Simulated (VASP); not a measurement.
# Zr2BeMo3 (P-4m2) in VASP: single point with PBE

Aim: the single point of Zr2BeMo3 with PBE.

All numbers are computed with VASP 6.6.1; they aren't measurements. Logs are shortened: lines on timing, memory, paths and dates and some standing lists are left out, and cuts for length are marked.

## 1. The cell of the first run

Symmetry: P-4m2, No. 115, tetragonal system. The conventional cell has a = 3.241 Å, b = 3.241 Å, c = 9.989 Å, α = 90.00°, β = 90.00°, γ = 90.00°. Zr (site symmetry 2mm) has 2 Be at 2.88 Å and 7 Mo at 2.88 to 3.31 Å and 4 Zr at 3.24 Å within 3.8 Å. Be (site symmetry -4m2) has 4 Mo at 2.29 Å and 4 Zr at 2.88 Å within 3.0 Å. Mo (site symmetry -4m2) has 4 Be at 2.29 Å and 4 Zr at 2.88 Å within 3.0 Å. Mo (site symmetry 2mm) has 8 Mo at 2.69 to 3.24 Å and 5 Zr at 2.98 to 3.31 Å within 3.5 Å.

The cell was generated, and may not be a known phase.

## 2. Single point, PBE

File INCAR:

```
ALGO = Normal
EDIFF = 1E-6
ENCUT = 600
GGA = PE
GGA_COMPAT = False
ISIF = 2
ISMEAR = 0
LASPH = True
LCHARG = False
LREAL = False
LWAVE = False
NBANDS = 43
NELM = 120
PREC = Accurate
SIGMA = 0.2
```

File KPOINTS:

```
k-points
0
Gamma
  5 5 2
```

File POSCAR:

```
Zr2BeMo3
1.0
    3.2411052826      0.0000000000      0.0000000000
    0.0000000000      3.2411052826      0.0000000000
    0.0000000000      0.0000000000      9.9894963355
Zr Be Mo
2 1 3
Direct
    0.0000000000      0.5000000000      0.7612232357
    0.5000000000      0.0000000000      0.2387767643
    0.0000000000      0.0000000000      0.0000000000
    0.5000000000      0.5000000000      0.0000000000
    0.0000000000      0.5000000000      0.4297838419
    0.5000000000      0.0000000000      0.5702161581
```

Potentials or basis: VASP PAW PBE potentials, release 64 (Zr_sv, Be, Mo_sv).

On the command line:

```bash
cat potpaw_PBE.64/Zr_sv/POTCAR potpaw_PBE.64/Be/POTCAR potpaw_PBE.64/Mo_sv/POTCAR > POTCAR
mpirun -np 1 vasp_std > vasp.out
```

OUTCAR:

```text
EDIFF = 1E-6
   ENCUT = 600
   GGA = PE
   ISIF = 2
   ISMEAR = 0
   LASPH = True
   LREAL = False
   NELM = 120
   PREC = Accurate

 ion  position               nearest neighbor table
   1  0.000  0.500  0.761-   3 2.88   4 2.88   3 2.88   4 2.88   6 2.98   6 2.98   6 2.98   6 2.98
                             5 3.31
   2  0.500  0.000  0.239-   3 2.88   4 2.88   4 2.88   3 2.88   5 2.98   5 2.98   5 2.98   5 2.98
                             6 3.31
   3  0.000  0.000  0.000-   4 2.29   4 2.29   4 2.29   4 2.29   2 2.88   2 2.88   1 2.88   1 2.88

   4  0.500  0.500  0.000-   3 2.29   3 2.29   3 2.29   3 2.29   2 2.88   1 2.88   1 2.88   2 2.88

   5  0.000  0.500  0.430-   6 2.69   6 2.69   6 2.69   6 2.69   2 2.98   2 2.98   2 2.98   2 2.98
                             1 3.31
   6  0.500  0.000  0.570-   5 2.69   5 2.69   5 2.69   5 2.69   1 2.98   1 2.98   1 2.98   1 2.98
                             2 3.31

  LATTYP: Found a simple tetragonal cell.
 ALAT       =     3.2411052826
 C/A-ratio  =     3.0821264552

  Lattice vectors:

 A1 = (   3.2411052826,   0.0000000000,   0.0000000000)
 A2 = (   0.0000000000,   3.2411052826,   0.0000000000)
 A3 = (   0.0000000000,   0.0000000000,   9.9894963355)

Analysis of symmetry for initial positions (statically):
=====================================================================
 Subroutine PRICEL returns:
 Original cell was already a primitive cell.

 Routine SETGRP: Setting up the symmetry group for a
 simple tetragonal supercell.

 Subroutine GETGRP returns: Found  8 space group operations
 (whereof  8 operations were pure point group operations)
 out of a pool of 16 trial point group operations.

The static configuration has the point symmetry D_2d.

Analysis of symmetry for dynamics (positions and initial velocities):
=====================================================================
 Subroutine PRICEL returns:
 Original cell was already a primitive cell.

 Routine SETGRP: Setting up the symmetry group for a
 simple tetragonal supercell.

 Subroutine GETGRP returns: Found  8 space group operations
 (whereof  8 operations were pure point group operations)
 out of a pool of 16 trial point group operations.

The dynamic configuration has the point symmetry D_2d.

 Subroutine INISYM returns: Found  8 space group operations
 (whereof  8 operations are pure point group operations),
 and found     1 'primitive' translations

----------------------------------------------------------------------------------------

                                     Primitive cell

  volume of cell :     104.9373

  direct lattice vectors                    reciprocal lattice vectors
     3.241105283  0.000000000  0.000000000     0.308536722  0.000000000  0.000000000
     0.000000000  3.241105283  0.000000000     0.000000000  0.308536722  0.000000000
     0.000000000  0.000000000  9.989496336     0.000000000  0.000000000  0.100105147

  length of vectors
     3.241105283  3.241105283  9.989496336     0.308536722  0.308536722  0.100105147

  position of ions in fractional coordinates (direct lattice)
     0.000000000  0.500000000  0.761223236
     0.500000000  0.000000000  0.238776764
     0.000000000  0.000000000  0.000000000
     0.500000000  0.500000000  0.000000000
     0.000000000  0.500000000  0.429783842
     0.500000000  0.000000000  0.570216158

  ion indices of the primitive-cell ions
   primitive index   ion index
                 1           1
                 2           2
                 3           3
                 4           4
                 5           5
                 6           6

----------------------------------------------------------------------------------------

 KPOINTS: k-points

Automatic generation of k-mesh.
 Grid dimensions read from file:
 generate k-points for:    5    5    2

 Generating k-lattice:

  Cartesian coordinates                     Fractional coordinates (reciprocal lattice)
     0.061707344  0.000000000  0.000000000     0.200000000  0.000000000  0.000000000
     0.000000000  0.061707344  0.000000000     0.000000000  0.200000000  0.000000000
     0.000000000  0.000000000  0.050052574     0.000000000  0.000000000  0.500000000

  Length of vectors
     0.061707344  0.061707344  0.050052574

  Shift w.r.t. Gamma in fractional coordinates (k-lattice)
     0.000000000  0.000000000  0.000000000

 Subroutine IBZKPT returns following result:
 ===========================================

 Found     12 irreducible k-points:

 Following reciprocal coordinates:
            Coordinates               Weight
  0.000000  0.000000  0.000000      1.000000
  0.200000  0.000000  0.000000      4.000000
  0.400000  0.000000  0.000000      4.000000
  0.200000  0.200000  0.000000      4.000000
  0.400000  0.200000  0.000000      8.000000
  0.400000  0.400000  0.000000      4.000000
  0.000000  0.000000  0.500000      1.000000
  0.200000  0.000000  0.500000      4.000000
  0.400000  0.000000  0.500000      4.000000
  0.200000  0.200000  0.500000      4.000000
  0.400000  0.200000  0.500000      8.000000
  0.400000  0.400000  0.500000      4.000000
   k-points           NKPTS =     12   k-points in BZ     NKDIM =     12   number of bands    NBANDS=     43
   number of dos      NEDOS =    301   number of ions     NIONS =      6
   total plane-waves  NPLWV =  62720
   dimension x,y,z NGX =    28 NGY =   28 NGZ =   80
   dimension x,y,z NGXF=    56 NGYF=   56 NGZF=  160
   ions per type =               2   1   3
   NGX,Y,Z   is equivalent  to a cutoff of  14.36, 14.36, 13.31 a.u.
   NGXF,Y,Z  is equivalent  to a cutoff of  28.72, 28.72, 26.63 a.u.
 SYSTEM =  unknown system
   PREC   = accura    normal or accurate (medium, high low for compatibility)
   ISTART =      0    job   : 0-new  1-cont  2-samecut
   ICHARG =      2    charge: 1-file 2-atom 10-const
   ISPIN  =      1    spin polarized calculation?
   LNONCOLLINEAR =      F non collinear calculations
   LSORBIT =      F    spin-orbit coupling
   LASPH  =      T    aspherical Exc in radial PAW
   ENCUT  =  600.0 eV  44.10 Ry    6.64 a.u.   6.47  6.47 19.95*2*pi/ulx,y,z
   NELM   =    120;   NELMIN=  2; NELMDL= -5     # of ELM steps
   EDIFF  = 0.1E-05   stopping-criterion for ELM
   LREAL  =      F    real-space projection
   EDIFFG = 0.1E-04   stopping-criterion for IOM
   NSW    =      0    number of steps for IOM
   IBRION =     -1    ionic relax: 0-MD 1-quasi-New 2-CG
   NFREE  =      0    steps in history (QN), initial steepest desc. (CG)
   ISIF   =      2    stress and relaxation
   ISYM   =      2    0-nonsym 1-usesym 2-fastsym
   POTIM  = 0.5000    time-step for ionic-motion
   TEBEG  =    0.0;   TEEND  =   0.0 temperature during run
   PSTRESS=    0.0 pullay stress
   NELECT =      68.0000    total number of electrons
   NUPDOWN=      -1.0000    fix difference up-down
   EMIN   =  10.00;   EMAX   =-10.00  energy-range for DOS
   EFERMI =   0.00;   METHOD = LEGACY
   ISMEAR =     0;   SIGMA  =   0.20  broadening in eV -4-tet -1-fermi 0-gaus
   EFERMI_NEDOS =   21; number of points for ismear=-14 and -15
   IALGO  =     38    algorithm
   IMIX   =      4    mixing-type and parameters
     AMIX     =   0.40;   BMIX     =  1.00
     AMIX_MAG =   1.60;   BMIX_MAG =  1.00
  volume/ion in A,a.u.               =      17.49       118.03
  Fermi-wavevector in a.u.,A,eV,Ry     =   1.416667  2.677113 27.306158  2.006946
  Thomas-Fermi vector in A             =   2.537978
   LORBIT       =      0    0 simple, 1 ext, 2 COOP (PROOUT), +10 PAW based schemes
   GGA     = PE    functional components
   LHFCALC =     F    Hartree Fock is set to
   AEXX    =    0.0000 exact exchange contribution
   IVDW    =     0    specifies the selected vdW correction
   LEPSILON=     F    determine dielectric tensor
   LRPA    =     F    only Hartree local field effects (RPA)
 non-spin polarized calculation
 Gauss-broadening in eV      SIGMA  =   0.20
  energy-cutoff  :      600.00
  volume of cell :      104.94
 maximum number of plane-waves:      3536
 NGX is ok and might be reduce to    28

 number of electron      67.9999999 magnetization

 Free energy of the ion-electron system (eV)
  ---------------------------------------------------
  ext. energy  EPLUGINS =         0.00000000
  ---------------------------------------------------
  free energy    TOTEN  =       -52.19331132 eV

  energy without entropy =      -52.05072212  energy(sigma->0) =      -52.12201672

 E-fermi :   9.5749     XC(G=0): -11.9027

 val. band max:        9.4939424426   @ k =   0.4000   0.0000   0.0000
 cond. band min:       9.5978861150   @ k =   0.4000   0.2000   0.0000
 fundamental gap:      0.1039436725
 Fermi energy:         9.5748843517

 k-point     1 :       0.0000    0.0000    0.0000
  band No.  band energies     occupation
      1     -51.0132      2.00000
      2     -50.7465      2.00000
      3     -50.5446      2.00000
      4     -38.9637      2.00000
      5     -38.9617      2.00000
      6     -25.2010      2.00000
[... 35 lines left out ...]
     42      11.9146      0.00000
     43      11.9515      0.00000

 k-point     2 :       0.2000    0.0000    0.0000
  band No.  band energies     occupation
      1     -50.9832      2.00000
      2     -50.7671      2.00000
      3     -50.5396      2.00000
      4     -38.9492      2.00000
      5     -38.9476      2.00000
      6     -25.3119      2.00000
[... 35 lines left out ...]
     42      11.8852      0.00000
     43      12.3502      0.00000

 k-point     3 :       0.4000    0.0000    0.0000
  band No.  band energies     occupation
      1     -50.9089      2.00000
      2     -50.8262      2.00000
      3     -50.5315      2.00000
      4     -38.9256      2.00000
      5     -38.9249      2.00000
      6     -25.4186      2.00000
[... 367 lines left out ...]
      6     -25.4148      2.00000
[... 35 lines left out ...]
     42      12.3663      0.00000
     43      12.6025      0.00000

 k-point    12 :       0.4000    0.4000    0.5000
  band No.  band energies     occupation
      1     -50.8672      2.00000
      2     -50.8416      2.00000
      3     -50.5180      2.00000
      4     -38.8880      2.00000
      5     -38.8879      2.00000
      6     -25.4738      2.00000
[... 35 lines left out ...]
     42      12.7146      0.00000
     43      13.0444      0.00000

------------------------ aborting loop because EDIFF is reached ----------------------------------------

  FORCE on cell =-STRESS in cart. coord.  units (eV):
  Direction    XX          YY          ZZ          XY          YZ          ZX
  --------------------------------------------------------------------------------------
  -------------------------------------------------------------------------------------
  Total        0.0291009      0.0291009     -0.1090842      0.0000000     -0.0000000     -0.0000000
  in kB        0.4443118      0.4443118     -1.6654919      0.0000000     -0.0000000     -0.0000000
  external PRESSURE =      -0.2589561 kB  Pullay stress =       0.0000000 kB

 VOLUME and BASIS-vectors are now :
 -----------------------------------------------------------------------------
  energy-cutoff  :      600.00
  volume of cell :      104.94
      direct lattice vectors                 reciprocal lattice vectors
     3.241105283  0.000000000  0.000000000     0.308536722  0.000000000  0.000000000
     0.000000000  3.241105283  0.000000000     0.000000000  0.308536722  0.000000000
     0.000000000  0.000000000  9.989496336     0.000000000  0.000000000  0.100105147

 POSITION                                       TOTAL-FORCE (eV/Angst)
 -----------------------------------------------------------------------------------
      0.00000      1.62055      7.60424         0.000000      0.000000      0.016813
      1.62055      0.00000      2.38526         0.000000      0.000000     -0.016813
      0.00000      0.00000      0.00000         0.000000      0.000000      0.000000
      1.62055      1.62055      0.00000         0.000000     -0.000000      0.000000
      0.00000      1.62055      4.29332         0.000000      0.000000     -0.040502
      1.62055      0.00000      5.69617        -0.000000      0.000000      0.040502
 -----------------------------------------------------------------------------------
    total drift:                                0.000000      0.000000      0.000000

  FREE ENERGIE OF THE ION-ELECTRON SYSTEM (eV)
  ---------------------------------------------------
  free  energy   TOTEN  =       -52.1933113153 eV

  energy  without entropy=      -52.0507221207  energy(sigma->0) =      -52.12201672
```

Run time: 74 s. Hardware: 1 thread of Intel Xeon (Emerald Rapids), shared host; peak memory 0.26 GiB.

Results:

```yaml
Free_energy: -52.1933 eV
Pressure: 0.0 GPa
Largest_force: 0.041 eV/Å
Band_gap_on_the_k_mesh: zero (bands 34 and 35 overlap by 0.71 eV)
```

Forces in eV/Å, atoms in the order of the input:
```
Zr   0.000  0.000  0.017
Zr   0.000  0.000 -0.017
Be   0.000  0.000  0.000
Mo   0.000  0.000  0.000
Mo   0.000  0.000 -0.041
Mo   0.000  0.000  0.041
```

Levels at points of the mesh, in eV from the Fermi level:
| k point | band 30 | band 31 | band 32 | band 33 | band 34 | band 35 | band 36 | band 37 | band 38 | band 39 |
| --- | --- | --- | --- | --- | --- | --- | --- | --- | --- | --- |
| (0.00, 0.00, 0.00) | -0.44 | -0.44 | -0.40 | -0.21 | -0.21 | 0.28 | 0.90 | 1.06 | 1.06 | 1.23 |
| (0.00, 0.00, 0.50) | -0.51 | -0.51 | -0.40 | 0.06 | 0.06 | 0.21 | 0.32 | 0.57 | 0.57 | 1.22 |

Caveat: the k points lie up to 0.39 Å⁻¹ apart, too coarse for converged energies and pressures of a metal.

The gap in the log of VASP goes by the Fermi energy; the results here count the filled bands.